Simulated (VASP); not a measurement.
# TiTe (Fm-3m) in VASP: notebook, part 2 of 2

VASP 6.6.1.

### 3 Relaxation of cell and atoms, PBEsol

This run uses another cell than the first one, of 28.37 Å³/atom, 1.264 times its volume.

INCAR reads:

```
PREC = Accurate ; ENCUT = 500
EDIFF = 1E-7 ; ISMEAR = -1
SIGMA = 0.05 ; LREAL = F
LASPH = T ; NELM = 120
ALGO = Normal ; ISIF = 3
LWAVE = F ; LCHARG = F
GGA = PS ; IBRION = 2
NSW = 60 ; EDIFFG = -0.01
GGA_COMPAT = F ; NELMIN = 4
```

KPOINTS reads:

```
regular mesh
0
Gamma
  8 8 8
```

POSCAR reads:

```
TiTe
1.0
    0.0000000000      3.0500668100      3.0500668100
    3.0500668100      0.0000000000      3.0500668100
    3.0500668100      3.0500668100      0.0000000000
Ti Te
1 1
Direct
    0.5000000000      0.5000000000      0.5000000000
    0.0000000000      0.0000000000      0.0000000000
```

Potentials or basis: VASP PAW PBE potentials, release 64 (Ti_sv, Te).

Started as:

```
$ cat potpaw_PBE.64/Ti_sv/POTCAR potpaw_PBE.64/Te/POTCAR > POTCAR
$ mpirun -np 1 vasp_std > vasp.out
```

OUTCAR:

```text
PREC = Accurate
   ENCUT = 500
   EDIFF = 1E-7
   ISMEAR = -1
   LREAL = F
   LASPH = T
   NELM = 120
   ISIF = 3
   GGA = PS
   IBRION = 2
   NSW = 60
   EDIFFG = -0.01
   NELMIN = 4

 ion  position               nearest neighbor table
   1  0.500  0.500  0.500-   2 3.05   2 3.05   2 3.05   2 3.05   2 3.05   2 3.05
   2  0.000  0.000  0.000-   1 3.05   1 3.05   1 3.05   1 3.05   1 3.05   1 3.05

  LATTYP: Found a face centered cubic cell.
 ALAT       =     6.1001336200

  Lattice vectors:

 A1 = (   0.0000000000,   3.0500668100,   3.0500668100)
 A2 = (   3.0500668100,   0.0000000000,   3.0500668100)
 A3 = (   3.0500668100,   3.0500668100,   0.0000000000)

Analysis of symmetry for initial positions (statically):
=====================================================================
 Subroutine PRICEL returns:
 Original cell was already a primitive cell.

 Routine SETGRP: Setting up the symmetry group for a
 face centered cubic supercell.

 Subroutine GETGRP returns: Found 48 space group operations
 (whereof 48 operations were pure point group operations)
 out of a pool of 48 trial point group operations.

The static configuration has the point symmetry O_h .

Analysis of symmetry for dynamics (positions and initial velocities):
=====================================================================
 Subroutine PRICEL returns:
 Original cell was already a primitive cell.

 Routine SETGRP: Setting up the symmetry group for a
 face centered cubic supercell.

 Subroutine GETGRP returns: Found 48 space group operations
 (whereof 48 operations were pure point group operations)
 out of a pool of 48 trial point group operations.

The dynamic configuration has the point symmetry O_h .

 Subroutine INISYM returns: Found 48 space group operations
 (whereof 48 operations are pure point group operations),
 and found     1 'primitive' translations

----------------------------------------------------------------------------------------

                                     Primitive cell

  volume of cell :      56.7490

  direct lattice vectors                    reciprocal lattice vectors
     0.000000000  3.050066810  3.050066810    -0.163930835  0.163930835  0.163930835
     3.050066810  0.000000000  3.050066810     0.163930835 -0.163930835  0.163930835
     3.050066810  3.050066810  0.000000000     0.163930835  0.163930835 -0.163930835

  length of vectors
     4.313445849  4.313445849  4.313445849     0.283936536  0.283936536  0.283936536

  position of ions in fractional coordinates (direct lattice)
     0.500000000  0.500000000  0.500000000
     0.000000000  0.000000000  0.000000000

  ion indices of the primitive-cell ions
   primitive index   ion index
                 1           1
                 2           2

----------------------------------------------------------------------------------------

 KPOINTS: regular mesh

Automatic generation of k-mesh.
 Grid dimensions read from file:
 generate k-points for:    8    8    8

 Generating k-lattice:

  Cartesian coordinates                     Fractional coordinates (reciprocal lattice)
    -0.020491354  0.020491354  0.020491354     0.125000000  0.000000000  0.000000000
     0.020491354 -0.020491354  0.020491354     0.000000000  0.125000000  0.000000000
     0.020491354  0.020491354 -0.020491354     0.000000000  0.000000000  0.125000000

  Length of vectors
     0.035492067  0.035492067  0.035492067

  Shift w.r.t. Gamma in fractional coordinates (k-lattice)
     0.000000000  0.000000000  0.000000000

 Subroutine IBZKPT returns following result:
 ===========================================

 Found     29 irreducible k-points:

 Following reciprocal coordinates:
            Coordinates               Weight
  0.000000  0.000000  0.000000      1.000000
  0.125000  0.000000  0.000000      8.000000
  0.250000  0.000000  0.000000      8.000000
  0.375000  0.000000  0.000000      8.000000
  0.500000  0.000000  0.000000      4.000000
  0.125000  0.125000  0.000000      6.000000
[... 16 lines left out ...]
  0.500000  0.250000  0.125000     48.000000
 -0.375000  0.250000  0.125000     24.000000
 [... further k-points ...]
   k-points           NKPTS =     29   k-points in BZ     NKDIM =     29   number of bands    NBANDS=     13
   number of dos      NEDOS =    301   number of ions     NIONS =      2
   total plane-waves  NPLWV =  32768
   dimension x,y,z NGX =    32 NGY =   32 NGZ =   32
   dimension x,y,z NGXF=    64 NGYF=   64 NGZF=   64
   ions per type =               1   1
   NGX,Y,Z   is equivalent  to a cutoff of  12.33, 12.33, 12.33 a.u.
   NGXF,Y,Z  is equivalent  to a cutoff of  24.67, 24.67, 24.67 a.u.
 SYSTEM =  unknown system
   PREC   = accura    normal or accurate (medium, high low for compatibility)
   ISTART =      0    job   : 0-new  1-cont  2-samecut
   ICHARG =      2    charge: 1-file 2-atom 10-const
   ISPIN  =      1    spin polarized calculation?
   LNONCOLLINEAR =      F non collinear calculations
   LSORBIT =      F    spin-orbit coupling
   LASPH  =      T    aspherical Exc in radial PAW
   ENCUT  =  500.0 eV  36.75 Ry    6.06 a.u.   7.86  7.86  7.86*2*pi/ulx,y,z
   NELM   =    120;   NELMIN=  4; NELMDL= -5     # of ELM steps
   EDIFF  = 0.1E-06   stopping-criterion for ELM
   LREAL  =      F    real-space projection
   EDIFFG = -.1E-01   stopping-criterion for IOM
   NSW    =     60    number of steps for IOM
   IBRION =      2    ionic relax: 0-MD 1-quasi-New 2-CG
   NFREE  =      1    steps in history (QN), initial steepest desc. (CG)
   ISIF   =      3    stress and relaxation
   ISYM   =      2    0-nonsym 1-usesym 2-fastsym
   POTIM  = 0.5000    time-step for ionic-motion
   TEBEG  =    0.0;   TEEND  =   0.0 temperature during run
   PSTRESS=    0.0 pullay stress
   NELECT =      18.0000    total number of electrons
   NUPDOWN=      -1.0000    fix difference up-down
   EMIN   =  10.00;   EMAX   =-10.00  energy-range for DOS
   EFERMI =   0.00;   METHOD = LEGACY
   ISMEAR =    -1;   SIGMA  =   0.05  broadening in eV -4-tet -1-fermi 0-gaus
   EFERMI_NEDOS =   21; number of points for ismear=-14 and -15
   IALGO  =     38    algorithm
   IMIX   =      4    mixing-type and parameters
     AMIX     =   0.40;   BMIX     =  1.00
     AMIX_MAG =   1.60;   BMIX_MAG =  1.00
  volume/ion in A,a.u.               =      28.37       191.48
  Fermi-wavevector in a.u.,A,eV,Ry     =   1.116468  2.109819 16.959676  1.246501
  Thomas-Fermi vector in A             =   2.253082
   LORBIT       =      0    0 simple, 1 ext, 2 COOP (PROOUT), +10 PAW based schemes
   GGA     = PS    functional components
   LHFCALC =     F    Hartree Fock is set to
   AEXX    =    0.0000 exact exchange contribution
   IVDW    =     0    specifies the selected vdW correction
   LEPSILON=     F    determine dielectric tensor
   LRPA    =     F    only Hartree local field effects (RPA)
 conjugate gradient relaxation of ions
 non-spin polarized calculation
  energy-cutoff  :      500.00
  volume of cell :       56.75
 maximum number of plane-waves:      1459
   NGX = 15   NGY = 15   NGZ = 15

--------------------------------------- Ionic step        1  -------------------------------------------

 number of electron      17.9999995 magnetization

 Free energy of the ion-electron system (eV)
  ---------------------------------------------------
  ext. energy  EPLUGINS =         0.00000000
  ---------------------------------------------------
  free energy    TOTEN  =       -11.91985700 eV

  energy without entropy =      -11.87889814  energy(sigma->0) =      -11.89937757

 E-fermi :   6.5663     XC(G=0):  -9.6891

 val. band max:        6.5454267717   @ k =  -0.2500   0.1250   0.0000
 cond. band min:       6.5761877522   @ k =   0.5000   0.5000   0.0000
 fundamental gap:      0.0307609805
 Fermi energy:         6.5662829273

 k-point     1 :       0.0000    0.0000    0.0000
  band No.  band energies     occupation
      1     -51.1740      2.00000
      2     -27.5344      2.00000
      3     -27.5344      2.00000
      4     -27.5344      2.00000
      5      -6.0200      2.00000
      6       5.0825      2.00000
      7       5.0825      2.00000
      8       5.0825      2.00000
      9       6.0954      1.99984
     10       6.0954      1.99984
     11       6.0954      1.99984
     12       6.2310      1.99755
[... 831 lines left out ...]
  energy  without entropy=      -12.5307260554  energy(sigma->0) =      -12.54285478

--------------------------------------- Ionic step        3  -------------------------------------------

 number of electron      17.9999996 magnetization

 Free energy of the ion-electron system (eV)
  ---------------------------------------------------
  ext. energy  EPLUGINS =         0.00000000
  ---------------------------------------------------
  free energy    TOTEN  =       -12.63696275 eV

  energy without entropy =      -12.61056131  energy(sigma->0) =      -12.62376203

 E-fermi :   9.7315     XC(G=0): -10.9251

 val. band max:        9.7247253463   @ k =  -0.2500   0.1250   0.0000
 cond. band min:       9.7647720605   @ k =   0.5000   0.5000   0.0000
 fundamental gap:      0.0400467141
 Fermi energy:         9.7314793627

 k-point     1 :       0.0000    0.0000    0.0000
  band No.  band energies     occupation
      1     -47.7034      2.00000
      2     -24.1040      2.00000
      3     -24.1040      2.00000
      4     -24.1040      2.00000
      5      -4.3006      2.00000
      6       8.4629      2.00000
      7       8.4629      2.00000
      8       8.4629      2.00000
      9       8.8841      2.00000
     10       8.8841      2.00000
     11       8.8841      2.00000
     12       9.2136      1.99994
[... 398 lines left out ...]
  FREE ENERGIE OF THE ION-ELECTRON SYSTEM (eV)
  ---------------------------------------------------
  free  energy   TOTEN  =       -12.6369627484 eV

  energy  without entropy=      -12.6105613135  energy(sigma->0) =      -12.62376203

 reached required accuracy - stopping structural energy minimisation
```

OSZICAR:

```text
N       E                     dE             d eps       ncg     rms          rms(c)
DAV:   1     0.126924488344E+03    0.12692E+03   -0.88641E+03   754   0.131E+03
DAV:   2     0.388629151847E+00   -0.12654E+03   -0.12400E+03   789   0.339E+02
DAV:   3    -0.129113590763E+02   -0.13300E+02   -0.13145E+02  1448   0.897E+01
[... 41 lines left out ...]
DAV:   7    -0.126369533291E+02   -0.10724E-03   -0.68130E-03  1020   0.829E-01    0.132E-01
DAV:   8    -0.126369853127E+02   -0.31984E-04   -0.61074E-04   809   0.289E-01    0.491E-02
DAV:   9    -0.126369596377E+02    0.25675E-04   -0.15616E-04   839   0.111E-01    0.217E-02
DAV:  10    -0.126369627839E+02   -0.31462E-05   -0.20190E-05   939   0.431E-02    0.137E-02
DAV:  11    -0.126369627484E+02    0.35507E-07   -0.62842E-07   892   0.660E-03
   3 F= -.12636963E+02 E0= -.12623762E+02  d E =-.717106E+00
```

CONTCAR:

```text
TiTe
   1.00000000000000
     0.0000000000000000    2.7833839558040707    2.7833839558040703
     2.7833839558040703   -0.0000000000000000    2.7833839558040703
     2.7833839558040703    2.7833839558040707   -0.0000000000000000
  Ti              Te
     1     1
Direct
     0.5000000000000000    0.5000000000000000    0.5000000000000000
     0.0000000000000000    0.0000000000000000    0.0000000000000000

  0.00000000E+00  0.00000000E+00  0.00000000E+00
  0.00000000E+00  0.00000000E+00  0.00000000E+00
```

Run time: 36 s. Hardware: 1 thread of Intel Xeon Platinum 8488C (Sapphire Rapids), shared host; peak memory 0.19 GiB.

Results:

* Free energy: -12.6370 eV
* Relaxed volume: 21.56 Å³/atom
* Relaxed cell: a = 3.936 Å, b = 3.936 Å, c = 3.936 Å, α = 60.00°, β = 60.00°, γ = 60.00°
* Space group after relaxing (to 0.05 Å): Fm-3m (No. 225)
* Energy gained by relaxing: 358.6 meV/atom
* Ionic steps: 3
* Pressure after relaxing: 0.0 GPa

The path:
| step | energy change (eV) | largest force (eV/Å) | pressure (GPa) | volume (Å³) |
| --- | --- | --- | --- | --- |
| 1 | 0.0000 | 0.0000 | -13.06 | 56.75 |
| 2 | -0.6351 | 0.0000 | 8.49 | 39.79 |
| 3 | -0.7171 | 0.0000 | 0.03 | 43.13 |

Final structure:
```cif
data_structure
_symmetry_space_group_name_H-M 'P 1'
_symmetry_Int_Tables_number 1
_cell_length_a 3.9363
_cell_length_b 3.9363
_cell_length_c 3.9363
_cell_angle_alpha 60.000
_cell_angle_beta 60.000
_cell_angle_gamma 60.000
_cell_volume 43.13
loop_
_atom_site_label
_atom_site_type_symbol
_atom_site_fract_x
_atom_site_fract_y
_atom_site_fract_z
_atom_site_occupancy
Ti1 Ti 0.50000 0.50000 0.50000 1
Te1 Te 0.00000 0.00000 0.00000 1
```

Caveat: the volume moved by over 15 % at a fixed basis, so the end points are rough; the bands computed are all filled at some k points, so no gap is given; the PAW data sets were made with another functional, which shifts forces and pressure a little; spin-orbit coupling is left out, which moves the levels of the heavy elements.

### 4 Relaxation of cell and atoms, r2SCAN

This run uses another cell than the first one, of 28.37 Å³/atom, 1.264 times its volume.

POSCAR is that of step 3.

INCAR.step1 reads:

```
PREC = Accurate ; ENCUT = 550
ISMEAR = -1 ; SIGMA = 0.05
LREAL = F ; LASPH = T
NELM = 120 ; GGA = PE
ALGO = Normal ; EDIFF = 1E-5
LWAVE = T ; LCHARG = F
GGA_COMPAT = F ; IBRION = 2
ISIF = 3 ; EDIFFG = -0.005
NELMIN = 4 ; NSW = 100
```

INCAR.step2 reads:

```
PREC = Accurate ; ENCUT = 550
EDIFF = 1E-7 ; ISMEAR = -1
SIGMA = 0.05 ; LREAL = F
LASPH = T ; NELM = 120
ALGO = Normal ; ISIF = 3
LWAVE = F ; LCHARG = F
METAGGA = R2SCAN ; LMIXTAU = T
IBRION = 2 ; NSW = 60
EDIFFG = -0.01 ; ISTART = 1
GGA_COMPAT = F ; NELMIN = 4
```

KPOINTS is that of step 3.

Started as:

```
$ cat potpaw_PBE.64/Ti_sv/POTCAR potpaw_PBE.64/Te/POTCAR > POTCAR
$ cp INCAR.step1 INCAR
$ mpirun -np 1 vasp_std > vasp.out
$ cp INCAR.step2 INCAR
$ mpirun -np 1 vasp_std > vasp.out
```

Run time: 5.2 min. Hardware: 1 thread of Intel Xeon Platinum 8488C (Sapphire Rapids), shared host; peak memory 0.25 GiB.

Results (log left out):

| Property | Result |
| --- | --- |
| Free energy | -39.2006 eV |
| Relaxed volume | 22.51 Å³/atom |
| Relaxed cell | a = 3.993 Å, b = 3.993 Å, c = 3.993 Å, α = 60.00°, β = 60.00°, γ = 60.00° |
| Space group after relaxing (to 0.05 Å) | Fm-3m (No. 225) |
| Energy gained by relaxing | 257.2 meV/atom |
| Ionic steps | 3 |
| Pressure after relaxing | 0.0 GPa |

The path:
| step | energy change (eV) | largest force (eV/Å) | pressure (GPa) | volume (Å³) |
| --- | --- | --- | --- | --- |
| 1 | 0.0000 | 0.0000 | -11.33 | 56.75 |
| 2 | -0.4479 | 0.0000 | 7.13 | 41.82 |
| 3 | -0.5143 | 0.0000 | 0.00 | 45.01 |

Final structure:
```
Ti Te
1.0
     0.00000    2.82334    2.82334
     2.82334    0.00000    2.82334
     2.82334    2.82334    0.00000
Ti Te
1 1
Direct
  0.50000 0.50000 0.50000
  0.00000 0.00000 0.00000
```

Levels at points of the mesh, in eV from the Fermi level:
```csv
k point,band 6,band 7,band 8,band 9,band 10,band 11,band 12,band 13
"(0.00, 0.00, 0.00)",-1.65,-1.65,-1.65,-0.82,-0.82,-0.82,-0.53,-0.53
"(0.50, 0.00, 0.00)",-7.33,-4.17,-4.17,0.36,0.36,0.65,2.57,3.54
"(0.50, 0.50, 0.00)",-6.41,-3.71,-3.71,-2.08,0.01,0.74,0.74,0.93
```

Caveat: the volume moved by over 15 % at a fixed basis, so the end points are rough; the bands computed are all filled at some k points, so no gap is given; the PAW data sets were made with another functional, which shifts forces and pressure a little; spin-orbit coupling is left out, which moves the levels of the heavy elements.

### 5 Overview

| task | level | cell | cutoff (eV) | pressure (GPa) | relaxed volume (Å³/atom) |
| --- | --- | --- | --- | --- | --- |
| single point | r2SCAN | a = 3.990 Å, angles 60.0°, 2 atoms | 550 | 0.2 | - |
| relaxation of cell and atoms | PBEsol | relaxed from a = 4.313 Å, angles 60.0°, 2 atoms | 500 | 0.0 | 21.56 |
| relaxation of cell and atoms | r2SCAN | relaxed from a = 4.313 Å, angles 60.0°, 2 atoms | 550 | 0.0 | 22.51 |

Alike in all rows: potentials or basis VASP PAW PBE potentials, release 64 (Ti_sv, Te); no spin polarisation; k mesh 8 × 8 × 8; smearing fermi-dirac 0.05 eV.

Caveats: the PAW data sets were made with another functional, which shifts forces and pressure a little; spin-orbit coupling is left out, which moves the levels of the heavy elements; the volume moved by over 15 % at a fixed basis, so the end points are rough (some runs); the bands computed are all filled at some k points, so no gap is given (some runs).

Total energies depend on the potentials used, so only differences within one code and one set of settings carry meaning.
